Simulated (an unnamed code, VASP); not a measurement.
Two plane-wave programs on PtSeO

INCAR

```
SYSTEM = PtSeO
ALGO = Normal
DIPOL = 0.5 0.5 0.307
EDIFF = 1E-6
ENCUT = 520
GGA = PE
IDIPOL = 3
ISIF = 2
ISMEAR = -1
LASPH = .True.
LCHARG = .False.
LDIPOL = .True.
LREAL = .False.
LWAVE = .False.
NBANDS = 18
NELM = 80
PREC = Accurate
SIGMA = 0.02
```

The input KPOINTS:

```
k-points
0
Gamma
  12 12 1
  0 0 0
```

Contents of POSCAR:

```
PtSeO
1.0
    3.4379100751      0.0000000000      0.0000000000
   -1.7189550376      2.9773174610      0.0000000000
    0.0000000000      0.0000000000     29.2963762120
Pt O Se
1 1 1
Direct
    0.0000000000      0.0000000000      0.3114578267
    0.3333333333      0.6666666667      0.3434677413
    0.6666666667      0.3333333333      0.2666901228
```

Input for the unnamed code:

```yaml
crystal:
  lattice:
    - [3.4379100751, 0.0, 0.0]
    - [-1.7189550376, 2.977317461, 0.0]
    - [0.0, 0.0, 29.296376212]
  atoms:
    - { symbol: Pt, position: [0.0, 0.0, 0.3114578267] }
    - { symbol: O, position: [0.3333333333, 0.6666666667, 0.3434677413] }
    - { symbol: Se, position: [0.6666666667, 0.3333333333, 0.2666901228] }
  periodic: [true, true, false]
kpoints:
  mp_grid: { grid: [12, 12, 1] }
  band_path:
    path:
      - [0, 0, 0]
      - [0.5, 0, 0]
      - [0.3333333333333, 0.3333333333333, 0]
      - [0, 0, 0]
    npoints: 10
hamiltonian:
  xc: pbe
scf:
  occupations: { method: fermi_dirac, width: 0.02 }
  n_extra_bands: 4
output:
  forces: true
  stress: true
  eigenvalues: true
```

Alike in both runs: task single point; functional PBE; k mesh 12 × 12 × 1; occupations fermi-dirac, width 0.02 eV; no spin polarisation.

```csv
,VASP,unnamed code
version,VASP 6.6.1,unnamed code
potentials or method,"VASP PAW PBE potentials, release 64 (Pt, O, Se)","plane waves, PAW"
plane-wave cutoff (eV),520,420
valence electrons in the cell,22,40
```

|  | VASP | unnamed code | unnamed code less VASP |
| --- | --- | --- | --- |
| gap on the k mesh at the Fermi level (eV) | 0.81 | 0.82 | +0.012 |
| rms of the force components (eV/Å) | 0.147 | 0.142 | -0.0053 |

Atom by atom the forces differ by 0.008 eV/Å (rms over components). VASP's potentials hold 22 valence electrons a cell and the unnamed code's 40, so a difference there can come from the potentials and not from the codes.

Spin-orbit coupling is off throughout.

Time and hardware:

|  | unnamed code | VASP |
| --- | --- | --- |
| wall time | 7.9 s | not given |
| run on | 2 threads | 1 core |
| processor | AMD EPYC 7R13 (Zen 3) | Intel Xeon 6975P-C (Granite Rapids) |
| launch command | `dft run input.yaml --threads 2 --pin off --max-ram 20275MiB --backend cpu --events-out ev --progress --plain --runs-dir out` | `mpirun -np 1 vasp_std > vasp.out` |

Each run was timed once on a host shared with other jobs, which can slow it. A run may also have computed things that aren't shown. The unnamed code was a development build. These times show the scale of the cost.
